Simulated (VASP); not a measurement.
Here is a VASP 6.6.1 calculation.

INCAR

```
SYSTEM = GaSb
  PREC = Accurate
  ENCUT = 500
  EDIFF = 1E-7
  ISMEAR = -1
  SIGMA = 0.1
  LREAL = .FALSE.
  LASPH = .TRUE.
  NELM = 120
  ALGO = Normal
  ISIF = 3
  LWAVE = .FALSE.
  LCHARG = .FALSE.
  GGA = PS
  IBRION = 2
  NSW = 80
  EDIFFG = -0.01
  GGA_COMPAT = .FALSE.
  NELMIN = 4
```

The input KPOINTS:

```
Automatic mesh
0
G
  9 9 9
  0 0 0
```

POSCAR

```
GaSb
1.0
    0.0000000000      3.0590000000      3.0590000000
    3.0590000000      0.0000000000      3.0590000000
    3.0590000000      3.0590000000      0.0000000000
Ga Sb
1 1
Direct
    0.0000000000      0.0000000000      0.0000000000
    0.2500000000      0.2500000000      0.2500000000
```

Potentials or basis: VASP PAW PBE potentials, release 64 (Ga_d, Sb).

Run with:

```console
$ cat potpaw_PBE.64/Ga_d/POTCAR potpaw_PBE.64/Sb/POTCAR > POTCAR
$ mpirun -np 1 vasp_std > vasp.out
```

Question: What does it give for the band gap on the k mesh?

Answer: Zero (filled and empty bands touch).

Final structure:
```xyz
2
Lattice="0.0000 3.0590 3.0590 3.0590 0.0000 3.0590 3.0590 3.0590 0.0000" Properties=species:S:1:pos:R:3 pbc="T T T"
Ga    0.0000    0.0000    0.0000
Sb    1.5295    1.5295    1.5295
```

Caveat: the relaxation stopped at its first step, so nothing moved; semilocal functionals underestimate gaps, and a narrow one can read as zero; spin-orbit coupling is left out, which moves the levels of the heavy elements.

The PBEsol cell relaxation behind this (2 atoms in its input) took 24 s of wall time on one MPI rank of AMD EPYC (Zen 3). The host was shared, so the time is rough.
